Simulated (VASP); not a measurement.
A run of VASP 6.6.1 is set up as follows.

INCAR

```
SYSTEM = AlN
PREC     = Accurate       ! precision mode
ENCUT    = 600            ! plane-wave cutoff, eV
EDIFF    = 1E-6           ! SCF threshold, eV
ISMEAR   = 0              ! smearing method
SIGMA    = 0.01           ! smearing width, eV
LREAL    = .FALSE.        ! projectors in reciprocal space
LASPH    = .TRUE.         ! aspherical terms in the spheres
NELM     = 120            ! most SCF steps
ALGO     = Normal         ! electronic algorithm
ISIF     = 2              ! what is computed and relaxed
LWAVE    = .FALSE.        ! write WAVECAR
LCHARG   = .TRUE.         ! write CHGCAR
GGA      = PE             ! functional
LELF     = .TRUE.         ! ELF
LVHAR    = .TRUE.       
NBANDS   = 11             ! bands
GGA_COMPAT= .FALSE.
```

Contents of KPOINTS:

```
regular mesh
0
G
  20 20 20
  0 0 0
```

File POSCAR:

```
AlN
1.0
    0.0000000000      2.1848764125      2.1848764125
    2.1848764125      0.0000000000      2.1848764125
    2.1848764125      2.1848764125      0.0000000000
Al N
1 1
Direct
    0.0000000000      0.0000000000      0.0000000000
    0.2500000000      0.2500000000      0.2500000000
```

Potentials or basis: VASP PAW PBE potentials, release 64 (Al, N).

The run is started by

```console
$ cat potpaw_PBE.64/Al/POTCAR potpaw_PBE.64/N/POTCAR > POTCAR
$ mpirun -np 1 vasp_std > vasp.out
```

**Question.** What does it give for the band gap on the k mesh?

**Answer.** 3.32 eV (least direct gap 4.19 eV).

**Question.** Predict the pressure.

**Answer.** 4.2 GPa.

Caveat: the cell stands under pressure; the structure was generated, so it needn't be the stable form of AlN. A k mesh can miss the band edges.

Timing: the PBE single point behind this (2 atoms in its input) took 74 s of wall time on one MPI rank of Intel Xeon 8481C. The host was shared with other jobs, which can slow a run.
